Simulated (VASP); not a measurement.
# Cr (Im-3m) in VASP: single point with LDA

Aim: the single point of Cr with LDA.

Everything below comes from runs of VASP 6.6.1. Logs are shortened: lines on timing, memory, paths and dates and some standing lists are left out, and cuts for length are marked.

**1. The cell of the first run**

The structure is cubic, space group Im-3m (No. 229). Conventional cell: a = 2.884 Å, b = 2.884 Å, c = 2.884 Å, α = 90.00°, β = 90.00°, γ = 90.00°. Cr (site symmetry m-3m) has 14 Cr at 2.50 to 2.88 Å within 3.3 Å.

**2. Single point, LDA, collinear spin, ferromagnetic start**

Contents of INCAR:

```
SYSTEM = Cr
PREC = Accurate ; ENCUT = 500
EDIFF = 1E-6 ; ISMEAR = -1
SIGMA = 0.1 ; LREAL = .FALSE.
LASPH = .TRUE. ; NELM = 200
ALGO = Normal ; ISIF = 2
LWAVE = .FALSE. ; LCHARG = .FALSE.
ISPIN = 2 ; MAGMOM = 3
LORBIT = 11 ; LMAXMIX = 4
NBANDS = 16 ; GGA_COMPAT = .FALSE.
```

Contents of KPOINTS:

```
Automatic mesh
0
G
  17 17 17
  0 0 0
```

Contents of POSCAR:

```
Cr
1.0
   -1.4419500000      1.4419500000      1.4419500000
    1.4419500000     -1.4419500000      1.4419500000
    1.4419500000      1.4419500000     -1.4419500000
Cr
1
Direct
    0.0000000000      0.0000000000      0.0000000000
```

Potentials or basis: VASP PAW LDA potentials, release 64 (Cr_pv).

Started as:

```console
$ cat potpaw_LDA.64/Cr_pv/POTCAR > POTCAR
$ mpirun -np 1 vasp_std > vasp.out
```

OUTCAR:

```text
SYSTEM = Cr
   PREC = Accurate
   ENCUT = 500
   EDIFF = 1E-6
   ISMEAR = -1
   LREAL = .FALSE.
   LASPH = .TRUE.
   NELM = 200
   ISIF = 2
   ISPIN = 2
   LORBIT = 11

 ion  position               nearest neighbor table
   1  0.000  0.000  0.000-

  LATTYP: Found a body centered cubic cell.
 ALAT       =     2.8839000000

  Lattice vectors:

 A1 = (  -1.4419500000,   1.4419500000,   1.4419500000)
 A2 = (   1.4419500000,  -1.4419500000,   1.4419500000)
 A3 = (   1.4419500000,   1.4419500000,  -1.4419500000)

Analysis of symmetry for initial positions (statically):
=====================================================================
 Subroutine PRICEL returns:
 Original cell was already a primitive cell.

 Routine SETGRP: Setting up the symmetry group for a
 body centered cubic supercell.

 Subroutine GETGRP returns: Found 48 space group operations
 (whereof 48 operations were pure point group operations)
 out of a pool of 48 trial point group operations.

The static configuration has the point symmetry O_h .

Analysis of symmetry for dynamics (positions and initial velocities):
=====================================================================
 Subroutine PRICEL returns:
 Original cell was already a primitive cell.

 Routine SETGRP: Setting up the symmetry group for a
 body centered cubic supercell.

 Subroutine GETGRP returns: Found 48 space group operations
 (whereof 48 operations were pure point group operations)
 out of a pool of 48 trial point group operations.

The dynamic configuration has the point symmetry O_h .

Analysis of structural, dynamic, and magnetic symmetry:
=====================================================================
 Subroutine PRICEL returns:
 Original cell was already a primitive cell.

 Routine SETGRP: Setting up the symmetry group for a
 body centered cubic supercell.

 Subroutine GETGRP returns: Found 48 space group operations
 (whereof 48 operations were pure point group operations)
 out of a pool of 48 trial point group operations.

The overall configuration has the point symmetry O_h .

 Subroutine INISYM returns: Found 48 space group operations
 (whereof 48 operations are pure point group operations),
 and found     1 'primitive' translations

----------------------------------------------------------------------------------------

                                     Primitive cell

  volume of cell :      11.9925

  direct lattice vectors                    reciprocal lattice vectors
    -1.441950000  1.441950000  1.441950000     0.000000000  0.346752661  0.346752661
     1.441950000 -1.441950000  1.441950000     0.346752661  0.000000000  0.346752661
     1.441950000  1.441950000 -1.441950000     0.346752661  0.346752661  0.000000000

  length of vectors
     2.497530662  2.497530662  2.497530662     0.490382316  0.490382316  0.490382316

  position of ions in fractional coordinates (direct lattice)
     0.000000000  0.000000000  0.000000000

  ion indices of the primitive-cell ions
   primitive index   ion index
                 1           1

----------------------------------------------------------------------------------------

 KPOINTS: Automatic mesh

Automatic generation of k-mesh.
 Grid dimensions read from file:
 generate k-points for:   17   17   17

 Generating k-lattice:

  Cartesian coordinates                     Fractional coordinates (reciprocal lattice)
     0.000000000  0.020397215  0.020397215     0.058823529  0.000000000  0.000000000
     0.020397215  0.000000000  0.020397215     0.000000000  0.058823529  0.000000000
     0.020397215  0.020397215  0.000000000     0.000000000  0.000000000  0.058823529

  Length of vectors
     0.028846019  0.028846019  0.028846019

  Shift w.r.t. Gamma in fractional coordinates (k-lattice)
     0.000000000  0.000000000  0.000000000

 Subroutine IBZKPT returns following result:
 ===========================================

 Found    165 irreducible k-points:

 Following reciprocal coordinates:
            Coordinates               Weight
  0.000000  0.000000  0.000000      1.000000
  0.058824  0.000000  0.000000     12.000000
  0.117647  0.000000  0.000000     12.000000
  0.176471  0.000000  0.000000     12.000000
  0.235294  0.000000  0.000000     12.000000
  0.294118  0.000000  0.000000     12.000000
[... 16 lines left out ...]
  0.411765  0.117647  0.000000     48.000000
  0.176471  0.176471  0.000000     24.000000
 [... further k-points ...]
   k-points           NKPTS =    165   k-points in BZ     NKDIM =    165   number of bands    NBANDS=     16
   number of dos      NEDOS =    301   number of ions     NIONS =      1
   total plane-waves  NPLWV =   5832
   dimension x,y,z NGX =    18 NGY =   18 NGZ =   18
   dimension x,y,z NGXF=    36 NGYF=   36 NGZF=   36
   ions per type =               1
   NGX,Y,Z   is equivalent  to a cutoff of  11.98, 11.98, 11.98 a.u.
   NGXF,Y,Z  is equivalent  to a cutoff of  23.96, 23.96, 23.96 a.u.
 SYSTEM =  Cr
   PREC   = accura    normal or accurate (medium, high low for compatibility)
   ISTART =      0    job   : 0-new  1-cont  2-samecut
   ICHARG =      2    charge: 1-file 2-atom 10-const
   ISPIN  =      2    spin polarized calculation?
   LNONCOLLINEAR =      F non collinear calculations
   LSORBIT =      F    spin-orbit coupling
   LASPH  =      T    aspherical Exc in radial PAW
   ENCUT  =  500.0 eV  36.75 Ry    6.06 a.u.   4.55  4.55  4.55*2*pi/ulx,y,z
   NELM   =    200;   NELMIN=  2; NELMDL= -5     # of ELM steps
   EDIFF  = 0.1E-05   stopping-criterion for ELM
   LREAL  =      F    real-space projection
   EDIFFG = 0.1E-04   stopping-criterion for IOM
   NSW    =      0    number of steps for IOM
   IBRION =     -1    ionic relax: 0-MD 1-quasi-New 2-CG
   NFREE  =      0    steps in history (QN), initial steepest desc. (CG)
   ISIF   =      2    stress and relaxation
   ISYM   =      2    0-nonsym 1-usesym 2-fastsym
   POTIM  = 0.5000    time-step for ionic-motion
   TEBEG  =    0.0;   TEEND  =   0.0 temperature during run
   PSTRESS=    0.0 pullay stress
   NELECT =      12.0000    total number of electrons
   NUPDOWN=      -1.0000    fix difference up-down
   EMIN   =  10.00;   EMAX   =-10.00  energy-range for DOS
   EFERMI =   0.00;   METHOD = LEGACY
   ISMEAR =    -1;   SIGMA  =   0.10  broadening in eV -4-tet -1-fermi 0-gaus
   EFERMI_NEDOS =   21; number of points for ismear=-14 and -15
   IALGO  =     38    algorithm
   IMIX   =      4    mixing-type and parameters
     AMIX     =   0.40;   BMIX     =  1.00
     AMIX_MAG =   1.60;   BMIX_MAG =  1.00
  volume/ion in A,a.u.               =      11.99        80.93
  Fermi-wavevector in a.u.,A,eV,Ry     =   1.637439  3.094310 36.480015  2.681205
  Thomas-Fermi vector in A             =   2.728578
   LORBIT       =     11    0 simple, 1 ext, 2 COOP (PROOUT), +10 PAW based schemes
   GGA     = CA    functional components
   LHFCALC =     F    Hartree Fock is set to
   AEXX    =    0.0000 exact exchange contribution
   IVDW    =     0    specifies the selected vdW correction
   LEPSILON=     F    determine dielectric tensor
   LRPA    =     F    only Hartree local field effects (RPA)
 spin polarized calculation
  energy-cutoff  :      500.00
  volume of cell :       11.99
 maximum number of plane-waves:       321
   NGX =  9   NGY =  9   NGZ =  9

 number of electron      11.9999982 magnetization       0.0006412

 number of electron      11.9999982 magnetization      -0.0000938

 Free energy of the ion-electron system (eV)
  ---------------------------------------------------
  ext. energy  EPLUGINS =         0.00000000
  ---------------------------------------------------
  free energy    TOTEN  =       -10.54690372 eV

  energy without entropy =      -10.52270574  energy(sigma->0) =      -10.53480473

 E-fermi :  10.2603     XC(G=0): -13.7828

 val. band max:       10.2488544874   @ k =  -0.1765   0.1765   0.1176
 cond. band min:      10.2613022601   @ k =  -0.2353   0.2353   0.1176
 fundamental gap:      0.0124477727
 Fermi energy:        10.2602555164

 spin component 1

 k-point     1 :       0.0000    0.0000    0.0000
  band No.  band energies     occupation
      1     -32.1202      1.00000
      2     -32.1202      1.00000
      3     -32.1202      1.00000
      4       2.6056      1.00000
      5       9.3898      0.99983
      6       9.3898      0.99983
[... 8 lines left out ...]
     15      39.5124      0.00000
     16      43.5841      0.00000

 k-point     2 :       0.0588    0.0000    0.0000
  band No.  band energies     occupation
      1     -32.1498      1.00000
      2     -32.1293      1.00000
      3     -32.1204      1.00000
      4       2.7531      1.00000
      5       9.3340      0.99991
      6       9.3811      0.99985
[... 8 lines left out ...]
     15      39.8076      0.00000
     16      41.7973      0.00000
[... 387 lines left out ...]
      5       7.9853      1.00000
      6      10.0088      0.92512
[... 8 lines left out ...]
     15      40.1753      0.00000
     16      40.6521      0.00000

 k-point    24 :       0.1765    0.1765    0.0000
  band No.  band energies     occupation
      1     -32.6547      1.00000
      2     -32.2944      1.00000
      3     -32.1743      1.00000
      4       5.7649      1.00000
      5       8.4541      1.00000
      6       8.6382      1.00000
[... 8 lines left out ...]
     15      38.8082      0.00000
     16      42.0103      0.00000

 [... further k-points ...]

 spin component 2

 k-point     1 :       0.0000    0.0000    0.0000
  band No.  band energies     occupation
      1     -32.1202      1.00000
      2     -32.1202      1.00000
      3     -32.1202      1.00000
      4       2.6055      1.00000
      5       9.3897      0.99983
      6       9.3897      0.99983
[... 8 lines left out ...]
     15      39.5124      0.00000
     16      43.5840      0.00000

 k-point     2 :       0.0588    0.0000    0.0000
  band No.  band energies     occupation
      1     -32.1497      1.00000
      2     -32.1293      1.00000
      3     -32.1203      1.00000
      4       2.7530      1.00000
      5       9.3339      0.99991
      6       9.3810      0.99985
[... 8 lines left out ...]
     15      39.8075      0.00000
     16      41.7971      0.00000
[... 387 lines left out ...]
      5       7.9852      1.00000
      6      10.0088      0.92516
[... 8 lines left out ...]
     15      40.1752      0.00000
     16      40.6519      0.00000

 k-point    24 :       0.1765    0.1765    0.0000
  band No.  band energies     occupation
      1     -32.6547      1.00000
      2     -32.2944      1.00000
      3     -32.1743      1.00000
      4       5.7648      1.00000
      5       8.4541      1.00000
      6       8.6381      1.00000
[... 8 lines left out ...]
     15      38.8081      0.00000
     16      42.0102      0.00000

 [... further k-points ...]

------------------------ aborting loop because EDIFF is reached ----------------------------------------

  FORCE on cell =-STRESS in cart. coord.  units (eV):
  Direction    XX          YY          ZZ          XY          YZ          ZX
  --------------------------------------------------------------------------------------
  -------------------------------------------------------------------------------------
  Total       -1.8433909     -1.8433909     -1.8433909      0.0000000     -0.0000000      0.0000000
  in kB     -246.2733518   -246.2733518   -246.2733518      0.0000000     -0.0000000      0.0000000
  external PRESSURE =    -246.2733518 kB  Pullay stress =       0.0000000 kB

 VOLUME and BASIS-vectors are now :
 -----------------------------------------------------------------------------
  energy-cutoff  :      500.00
  volume of cell :       11.99
      direct lattice vectors                 reciprocal lattice vectors
    -1.441950000  1.441950000  1.441950000     0.000000000  0.346752661  0.346752661
     1.441950000 -1.441950000  1.441950000     0.346752661  0.000000000  0.346752661
     1.441950000  1.441950000 -1.441950000     0.346752661  0.346752661  0.000000000

 POSITION                                       TOTAL-FORCE (eV/Angst)
 -----------------------------------------------------------------------------------
      0.00000      0.00000      0.00000         0.000000     -0.000000     -0.000000
 -----------------------------------------------------------------------------------
    total drift:                                0.000000      0.000000      0.000000

  FREE ENERGIE OF THE ION-ELECTRON SYSTEM (eV)
  ---------------------------------------------------
  free  energy   TOTEN  =       -10.5469037155 eV

  energy  without entropy=      -10.5227057356  energy(sigma->0) =      -10.53480473

 total charge

# of ion       s       p       d       tot
------------------------------------------
    1        0.415   6.375   4.195  10.985

 magnetization (x)

# of ion       s       p       d       tot
------------------------------------------
    1        0.000  -0.000  -0.000  -0.000
```

It took 41 s on 1 thread of Intel Xeon 8481C, shared host; peak memory 0.15 GiB.

What came out:

```yaml
Free_energy: -10.5469 eV
Pressure: -24.6 GPa
Band_gap_on_the_k_mesh: zero (filled and empty bands overlap)
Net_moment: 0.00 μB per cell
Valence_electrons_inside_the_program's_atomic_spheres: Cr 10.98
```

Caveat: the cell stands under tension; the moments typed at the start vanished in this run.
